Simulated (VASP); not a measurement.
# Li2B3 (P6_3mc) in VASP: single point with PBE

Aim: the single point of Li2B3 with PBE.

All numbers are computed with VASP 6.6.1; they aren't measurements. Logs are shortened: lines on timing, memory, paths and dates and some standing lists are left out, and cuts for length are marked.

### Step 1. The cell of the first run

It takes space group P6_3mc (No. 186, hexagonal). The conventional cell has a = 3.402 Å, b = 3.402 Å, c = 7.888 Å, α = 90.00°, β = 90.00°, γ = 120.00°. Within 2.6 Å of Li (site symmetry 3m) lie 8 B at 1.97 to 2.18 Å and 3 Li at 2.22 Å. Within 2.7 Å of Li (site symmetry 3m) lie 10 B at 1.97 to 2.68 Å and 3 Li at 2.22 Å. B (site symmetry 3m) has 5 Li at 1.97 to 2.18 Å and 6 B at 2.21 to 2.29 Å within 2.6 Å. Within 2.3 Å of B (site symmetry 3m) lie 4 B at 1.74 to 2.29 Å and 4 Li at 2.11 to 2.12 Å. Within 2.3 Å of B (site symmetry 3m) lie 4 B at 1.74 to 2.21 Å and 6 Li at 1.97 to 2.18 Å.

The cell was generated, and may not be a known phase.

### Step 2. Single point, PBE

Contents of INCAR:

```
ALGO = Normal
EDIFF = 1E-6
ENCUT = 750
GGA = PE
GGA_COMPAT = F
ISIF = 2
ISMEAR = 0
LASPH = T
LCHARG = F
LREAL = F
LWAVE = F
NBANDS = 26
NELM = 120
PREC = Accurate
SIGMA = 0.2
```

Contents of KPOINTS:

```
k-points
0
Gamma
  4 4 3
```

Contents of POSCAR:

```
Li2B3
1.0
    3.4016281838      0.0000000000      0.0000000000
   -1.7008140919      2.9458964214      0.0000000000
    0.0000000000      0.0000000000      7.8879669751
Li B
4 6
Direct
    0.0000000000      0.0000000000      0.4403779174
    0.0000000000      0.0000000000      0.9403779174
    0.3333333333      0.6666666667      0.8088269013
    0.6666666667      0.3333333333      0.3088269013
    0.0000000000      0.0000000000      0.1901484757
    0.0000000000      0.0000000000      0.6901484757
    0.3333333333      0.6666666667      0.5397421036
    0.6666666667      0.3333333333      0.0397421036
    0.3333333333      0.6666666667      0.3190709920
    0.6666666667      0.3333333333      0.8190709920
```

Potentials or basis: VASP PAW PBE potentials, release 64 (Li_sv, B).

Launch:

```bash
cat potpaw_PBE.64/Li_sv/POTCAR potpaw_PBE.64/B/POTCAR > POTCAR
mpirun -np 1 vasp_std > vasp.out
```

OUTCAR:

```text
EDIFF = 1E-6
   ENCUT = 750
   GGA = PE
   ISIF = 2
   ISMEAR = 0
   LASPH = T
   LREAL = F
   NELM = 120
   PREC = Accurate

 ion  position               nearest neighbor table
   1  0.000  0.000  0.440-   6 1.97   5 1.97   7 2.11   7 2.11   7 2.11   9 2.18   9 2.18   9 2.18
                             4 2.22   4 2.22   4 2.22
   2  0.000  0.000  0.940-   5 1.97   6 1.97   8 2.11   8 2.11   8 2.11  10 2.18  10 2.18  10 2.18
                             3 2.22   3 2.22   3 2.22
   3  0.333  0.667  0.809-  10 1.97  10 1.97  10 1.97   7 2.12   6 2.18   6 2.18   6 2.18   2 2.22
                             2 2.22   2 2.22
   4  0.667  0.333  0.309-   9 1.97   9 1.97   9 1.97   8 2.12   5 2.18   5 2.18   5 2.18   1 2.22
                             1 2.22   1 2.22
   5  0.000  0.000  0.190-   2 1.97   1 1.97   4 2.18   4 2.18   4 2.18
   6  0.000  0.000  0.690-   1 1.97   2 1.97   3 2.18   3 2.18   3 2.18
   7  0.333  0.667  0.540-   9 1.74   1 2.11   1 2.11   1 2.11   3 2.12
   8  0.667  0.333  0.040-  10 1.74   2 2.11   2 2.11   2 2.11   4 2.12
   9  0.333  0.667  0.319-   7 1.74   4 1.97   4 1.97   4 1.97   1 2.18   1 2.18   1 2.18
  10  0.667  0.333  0.819-   8 1.74   3 1.97   3 1.97   3 1.97   2 2.18   2 2.18   2 2.18

  LATTYP: Found a hexagonal cell.
 ALAT       =     3.4016281838
 C/A-ratio  =     2.3188798272

  Lattice vectors:

 A1 = (   3.4016281838,   0.0000000000,   0.0000000000)
 A2 = (  -1.7008140919,   2.9458964214,   0.0000000000)
 A3 = (   0.0000000000,   0.0000000000,   7.8879669751)

Analysis of symmetry for initial positions (statically):
=====================================================================
 Subroutine PRICEL returns:
 Original cell was already a primitive cell.

 Routine SETGRP: Setting up the symmetry group for a
 hexagonal supercell.

 Subroutine GETGRP returns: Found 12 space group operations
 (whereof  6 operations were pure point group operations)
 out of a pool of 24 trial point group operations.

The static configuration has the point symmetry C_3v.
 The point group associated with its full space group is C_6v.

Analysis of symmetry for dynamics (positions and initial velocities):
=====================================================================
 Subroutine PRICEL returns:
 Original cell was already a primitive cell.

 Routine SETGRP: Setting up the symmetry group for a
 hexagonal supercell.

 Subroutine GETGRP returns: Found 12 space group operations
 (whereof  6 operations were pure point group operations)
 out of a pool of 24 trial point group operations.

The dynamic configuration has the point symmetry C_3v.
 The point group associated with its full space group is C_6v.

 Subroutine INISYM returns: Found 12 space group operations
 (whereof  6 operations are pure point group operations),
 and found     1 'primitive' translations

----------------------------------------------------------------------------------------

                                     Primitive cell

  volume of cell :      79.0441

  direct lattice vectors                    reciprocal lattice vectors
     3.401628184  0.000000000  0.000000000     0.293976868  0.169727624  0.000000000
    -1.700814092  2.945896421  0.000000000     0.000000000  0.339455248  0.000000000
     0.000000000  0.000000000  7.887966975     0.000000000  0.000000000  0.126775379

  length of vectors
     3.401628184  3.401628184  7.887966975     0.339455248  0.339455248  0.126775379

  position of ions in fractional coordinates (direct lattice)
     0.000000000  0.000000000  0.440377917
     0.000000000  0.000000000  0.940377917
     0.333333333  0.666666667  0.808826901
     0.666666667  0.333333333  0.308826901
     0.000000000  0.000000000  0.190148476
     0.000000000  0.000000000  0.690148476
     0.333333333  0.666666667  0.539742104
     0.666666667  0.333333333  0.039742104
     0.333333333  0.666666667  0.319070992
     0.666666667  0.333333333  0.819070992

  ion indices of the primitive-cell ions
   primitive index   ion index
                 1           1
                 2           2
                 3           3
                 4           4
                 5           5
                 6           6
                 7           7
                 8           8
                 9           9
                10          10

----------------------------------------------------------------------------------------

 KPOINTS: k-points

Automatic generation of k-mesh.
 Grid dimensions read from file:
 generate k-points for:    4    4    3

 Generating k-lattice:

  Cartesian coordinates                     Fractional coordinates (reciprocal lattice)
     0.073494217  0.042431906  0.000000000     0.250000000  0.000000000  0.000000000
     0.000000000  0.084863812  0.000000000     0.000000000  0.250000000  0.000000000
     0.000000000  0.000000000  0.042258460     0.000000000  0.000000000  0.333333333

  Length of vectors
     0.084863812  0.084863812  0.042258460

  Shift w.r.t. Gamma in fractional coordinates (k-lattice)
     0.000000000  0.000000000  0.000000000

 Subroutine IBZKPT returns following result:
 ===========================================

 Found      8 irreducible k-points:

 Following reciprocal coordinates:
            Coordinates               Weight
  0.000000  0.000000  0.000000      1.000000
  0.250000  0.000000  0.000000      6.000000
  0.500000  0.000000  0.000000      3.000000
  0.250000  0.250000  0.000000      6.000000
  0.000000  0.000000  0.333333      2.000000
  0.250000  0.000000  0.333333     12.000000
  0.500000  0.000000  0.333333      6.000000
  0.250000  0.250000  0.333333     12.000000
   k-points           NKPTS =      8   k-points in BZ     NKDIM =      8   number of bands    NBANDS=     26
   number of dos      NEDOS =    301   number of ions     NIONS =     10
   total plane-waves  NPLWV =  63000
   dimension x,y,z NGX =    30 NGY =   30 NGZ =   70
   dimension x,y,z NGXF=    60 NGYF=   60 NGZF=  140
   ions per type =               4   6
   NGX,Y,Z   is equivalent  to a cutoff of  14.66, 14.66, 14.75 a.u.
   NGXF,Y,Z  is equivalent  to a cutoff of  29.32, 29.32, 29.51 a.u.
 SYSTEM =  unknown system
   PREC   = accura    normal or accurate (medium, high low for compatibility)
   ISTART =      0    job   : 0-new  1-cont  2-samecut
   ICHARG =      2    charge: 1-file 2-atom 10-const
   ISPIN  =      1    spin polarized calculation?
   LNONCOLLINEAR =      F non collinear calculations
   LSORBIT =      F    spin-orbit coupling
   LASPH  =      T    aspherical Exc in radial PAW
   ENCUT  =  750.0 eV  55.12 Ry    7.42 a.u.   7.60  7.60 17.61*2*pi/ulx,y,z
   NELM   =    120;   NELMIN=  2; NELMDL= -5     # of ELM steps
   EDIFF  = 0.1E-05   stopping-criterion for ELM
   LREAL  =      F    real-space projection
   EDIFFG = 0.1E-04   stopping-criterion for IOM
   NSW    =      0    number of steps for IOM
   IBRION =     -1    ionic relax: 0-MD 1-quasi-New 2-CG
   NFREE  =      0    steps in history (QN), initial steepest desc. (CG)
   ISIF   =      2    stress and relaxation
   ISYM   =      2    0-nonsym 1-usesym 2-fastsym
   POTIM  = 0.5000    time-step for ionic-motion
   TEBEG  =    0.0;   TEEND  =   0.0 temperature during run
   PSTRESS=    0.0 pullay stress
   NELECT =      30.0000    total number of electrons
   NUPDOWN=      -1.0000    fix difference up-down
   EMIN   =  10.00;   EMAX   =-10.00  energy-range for DOS
   EFERMI =   0.00;   METHOD = LEGACY
   ISMEAR =     0;   SIGMA  =   0.20  broadening in eV -4-tet -1-fermi 0-gaus
   EFERMI_NEDOS =   21; number of points for ismear=-14 and -15
   IALGO  =     38    algorithm
   IMIX   =      4    mixing-type and parameters
     AMIX     =   0.40;   BMIX     =  1.00
     AMIX_MAG =   1.60;   BMIX_MAG =  1.00
  volume/ion in A,a.u.               =       7.90        53.34
  Fermi-wavevector in a.u.,A,eV,Ry     =   1.185292  2.239878 19.115066  1.404918
  Thomas-Fermi vector in A             =   2.321489
   LORBIT       =      0    0 simple, 1 ext, 2 COOP (PROOUT), +10 PAW based schemes
   GGA     = PE    functional components
   LHFCALC =     F    Hartree Fock is set to
   AEXX    =    0.0000 exact exchange contribution
   IVDW    =     0    specifies the selected vdW correction
   LEPSILON=     F    determine dielectric tensor
   LRPA    =     F    only Hartree local field effects (RPA)
 non-spin polarized calculation
 Gauss-broadening in eV      SIGMA  =   0.20
  energy-cutoff  :      750.00
  volume of cell :       79.04
 maximum number of plane-waves:      3719
   NGX = 15   NGY = 15   NGZ = 35

 number of electron      30.0000006 magnetization

 Free energy of the ion-electron system (eV)
  ---------------------------------------------------
  ext. energy  EPLUGINS =         0.00000000
  ---------------------------------------------------
  free energy    TOTEN  =       -39.87193357 eV

  energy without entropy =      -39.80802311  energy(sigma->0) =      -39.83997834

 E-fermi :   4.9350     XC(G=0): -10.8657

 val. band max:        4.8213586382   @ k =   0.5000   0.0000   0.3333
 cond. band min:       4.9388007425   @ k =   0.2500   0.2500   0.0000
 fundamental gap:      0.1174421043
 Fermi energy:         4.9349644312

 k-point     1 :       0.0000    0.0000    0.0000
  band No.  band energies     occupation
      1     -40.1751      2.00000
      2     -40.1734      2.00000
      3     -39.6161      2.00000
      4     -39.6144      2.00000
      5      -6.5219      2.00000
      6      -5.4403      2.00000
[... 18 lines left out ...]
     25      10.7812      0.00000
     26      10.7812      0.00000

 k-point     2 :       0.2500    0.0000    0.0000
  band No.  band energies     occupation
      1     -40.1591      2.00000
      2     -40.1580      2.00000
      3     -39.6255      2.00000
      4     -39.6245      2.00000
      5      -5.8724      2.00000
      6      -4.6707      2.00000
[... 18 lines left out ...]
     25      12.4424      0.00000
     26      12.7542      0.00000

 k-point     3 :       0.5000    0.0000    0.0000
  band No.  band energies     occupation
      1     -40.1422      2.00000
      2     -40.1421      2.00000
      3     -39.6356      2.00000
      4     -39.6353      2.00000
      5      -4.3700      2.00000
      6      -4.1392      2.00000
[... 18 lines left out ...]
     25      14.1689      0.00000
     26      14.3080      0.00000

 k-point     4 :       0.2500    0.2500    0.0000
  band No.  band energies     occupation
      1     -40.1423      2.00000
      2     -40.1421      2.00000
      3     -39.6356      2.00000
      4     -39.6353      2.00000
      5      -4.6860      2.00000
      6      -3.7347      2.00000
[... 18 lines left out ...]
     25      13.6269      0.00000
     26      13.7234      0.00000

 k-point     5 :       0.0000    0.0000    0.3333
  band No.  band energies     occupation
      1     -40.1747      2.00000
      2     -40.1738      2.00000
      3     -39.6157      2.00000
      4     -39.6148      2.00000
      5      -6.3624      2.00000
      6      -5.9032      2.00000
[... 18 lines left out ...]
     25      10.6028      0.00000
     26      10.6028      0.00000

 k-point     6 :       0.2500    0.0000    0.3333
  band No.  band energies     occupation
      1     -40.1588      2.00000
      2     -40.1583      2.00000
      3     -39.6253      2.00000
      4     -39.6248      2.00000
      5      -5.7087      2.00000
      6      -5.2277      2.00000
[... 18 lines left out ...]
     25      12.2534      0.00000
     26      12.7687      0.00000

 k-point     7 :       0.5000    0.0000    0.3333
  band No.  band energies     occupation
      1     -40.1422      2.00000
      2     -40.1422      2.00000
      3     -39.6355      2.00000
      4     -39.6354      2.00000
      5      -4.2993      2.00000
      6      -4.1805      2.00000
[... 18 lines left out ...]
     25      13.1276      0.00000
     26      13.8300      0.00000

 k-point     8 :       0.2500    0.2500    0.3333
  band No.  band energies     occupation
      1     -40.1423      2.00000
      2     -40.1421      2.00000
      3     -39.6355      2.00000
      4     -39.6354      2.00000
      5      -4.5422      2.00000
      6      -4.1377      2.00000
[... 18 lines left out ...]
     25      13.2547      0.00000
     26      13.2696      0.00000

------------------------ aborting loop because EDIFF is reached ----------------------------------------

  FORCE on cell =-STRESS in cart. coord.  units (eV):
  Direction    XX          YY          ZZ          XY          YZ          ZX
  --------------------------------------------------------------------------------------
  -------------------------------------------------------------------------------------
  Total        0.1714477      0.1714477      0.2288737      0.0000000     -0.0000000      0.0000000
  in kB        3.4751453      3.4751453      4.6391358      0.0000000     -0.0000000      0.0000000
  external PRESSURE =       3.8631421 kB  Pullay stress =       0.0000000 kB

 VOLUME and BASIS-vectors are now :
 -----------------------------------------------------------------------------
  energy-cutoff  :      750.00
  volume of cell :       79.04
      direct lattice vectors                 reciprocal lattice vectors
     3.401628184  0.000000000  0.000000000     0.293976868  0.169727624  0.000000000
    -1.700814092  2.945896421  0.000000000     0.000000000  0.339455248  0.000000000
     0.000000000  0.000000000  7.887966975     0.000000000  0.000000000  0.126775379

 POSITION                                       TOTAL-FORCE (eV/Angst)
 -----------------------------------------------------------------------------------
      0.00000      0.00000      3.47369         0.000000     -0.000000     -0.030832
      0.00000      0.00000      7.41767         0.000000      0.000000     -0.030832
     -0.00000      1.96393      6.38000        -0.000000      0.000000      0.007151
      1.70081      0.98197      2.43602         0.000000      0.000000      0.007151
      0.00000      0.00000      1.49988         0.000000      0.000000      0.050937
      0.00000      0.00000      5.44387         0.000000     -0.000000      0.050937
     -0.00000      1.96393      4.25747        -0.000000      0.000000     -0.006062
      1.70081      0.98197      0.31348         0.000000     -0.000000     -0.006062
     -0.00000      1.96393      2.51682         0.000000     -0.000000     -0.021194
      1.70081      0.98197      6.46080        -0.000000      0.000000     -0.021194
 -----------------------------------------------------------------------------------
    total drift:                               -0.000000     -0.000000      0.000051

  FREE ENERGIE OF THE ION-ELECTRON SYSTEM (eV)
  ---------------------------------------------------
  free  energy   TOTEN  =       -39.8719335676 eV

  energy  without entropy=      -39.8080231148  energy(sigma->0) =      -39.83997834
```

It took 36 s on 1 thread of AMD EPYC 7R13, shared host; peak memory 0.24 GiB.

Results:

```
Free energy            : -39.8719 eV
Pressure               : 0.4 GPa
Largest force          : 0.051 eV/Å
Band gap on the k mesh : zero (bands 15 and 16 overlap by 2.13 eV)
```

Forces on the atoms (eV/Å):
```
Li   0.000  0.000 -0.031
Li   0.000  0.000 -0.031
Li   0.000  0.000  0.007
Li   0.000  0.000  0.007
B    0.000  0.000  0.051
B    0.000  0.000  0.051
B    0.000  0.000 -0.006
B    0.000  0.000 -0.006
B    0.000  0.000 -0.021
B    0.000  0.000 -0.021
```

Stress tensor (GPa, compression positive):
```
0.35 0.00 0.00
0.00 0.35 0.00
0.00 0.00 0.46
```

Caveat: the k points lie up to 0.53 Å⁻¹ apart, too coarse for converged energies and pressures of a metal.

The gap in the log of VASP goes by the Fermi energy; the results here count the filled bands.